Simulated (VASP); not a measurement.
Set up this calculation in VASP 6.6.1, as the native input.

```
Task                   : single point
Functional             : PBE
Potentials or basis    : VASP PAW PBE potentials, release 64 (Pd, Ir, C, N)
Cutoff                 : 520 eV
k mesh                 : 4 × 4 × 4
Occupations            : gaussian, width 0.1 eV
Spin                   : collinear spin
Starting moments       : [0.0, 1.0, 0.0, 0.0, 0.0, 0.0, 0.0, 0.0, 0.0, 0.0, 0.0, 0.0, 0.0, 0.0] μB
Dipole correction      : no
Further INCAR settings : ALGO = Normal; EDIFF = 1e-07; NBANDS = 54
```

The structure of IrPdC6N6 lies in POSCAR:

```
IrPdC6N6
1.0
    0.0000000000      5.2427123958      5.2427123958
    5.2427123958      0.0000000000      5.2427123958
    5.2427123958      5.2427123958      0.0000000000
Pd Ir C N
1 1 6 6
Direct
    0.0000000000      0.0000000000      0.0000000000
    0.5000000000      0.5000000000      0.5000000000
    0.8007904198      0.1992095802      0.1992095802
    0.1992095802      0.8007904198      0.1992095802
    0.1992095802      0.1992095802      0.8007904198
    0.1992095802      0.8007904198      0.8007904198
    0.8007904198      0.1992095802      0.8007904198
    0.8007904198      0.8007904198      0.1992095802
    0.6898943105      0.3101056895      0.3101056895
    0.3101056895      0.6898943105      0.3101056895
    0.3101056895      0.3101056895      0.6898943105
    0.3101056895      0.6898943105      0.6898943105
    0.6898943105      0.3101056895      0.6898943105
    0.6898943105      0.6898943105      0.3101056895
```

The input as run:

INCAR

```
SYSTEM = IrPdC6N6
  ALGO = Normal
  EDIFF = 1E-7
  ENCUT = 520
  GGA = PE
  ISIF = 2
  ISMEAR = 0
  ISPIN = 2
  LASPH = .TRUE.
  LCHARG = .FALSE.
  LMAXMIX = 4
  LORBIT = 11
  LREAL = .FALSE.
  LWAVE = .FALSE.
  MAGMOM = 0 1 0 0 0 0 0 0 0 0 0 0 0 0
  NBANDS = 54
  NELM = 150
  PREC = Accurate
  SIGMA = 0.1
```

KPOINTS

```
k-points
0
G
  4 4 4
  0 0 0
```

Potentials or basis: VASP PAW PBE potentials, release 64 (Pd, Ir, C, N).

Launch:

```console
$ cat potpaw_PBE.64/Pd/POTCAR potpaw_PBE.64/Ir/POTCAR potpaw_PBE.64/C/POTCAR potpaw_PBE.64/N/POTCAR > POTCAR
$ mpirun -np 1 vasp_std > vasp.out
```

Results of the run:

```json
{
 "Pressure": "0.8 GPa",
 "Largest force": "0.394 eV/Å",
 "Band gap on the k mesh": "zero (filled and empty bands overlap)",
 "Net moment": "1.00 μB per cell",
 "Site moments": "Pd +0.46; Ir +0.06; C +0.06; N -0.00 μB",
 "Valence electrons inside the program's atomic spheres": "Pd 9.80; Ir 8.61; C 2.57; N 3.92"
}
```

Caveat: spin-orbit coupling is left out, which moves the levels of the heavy elements.

Run time: 5.6 min on 1 thread of Intel(R) Xeon(R) Platinum 8488C (Sapphire Rapids) (shared host), peak memory 0.67 GiB.
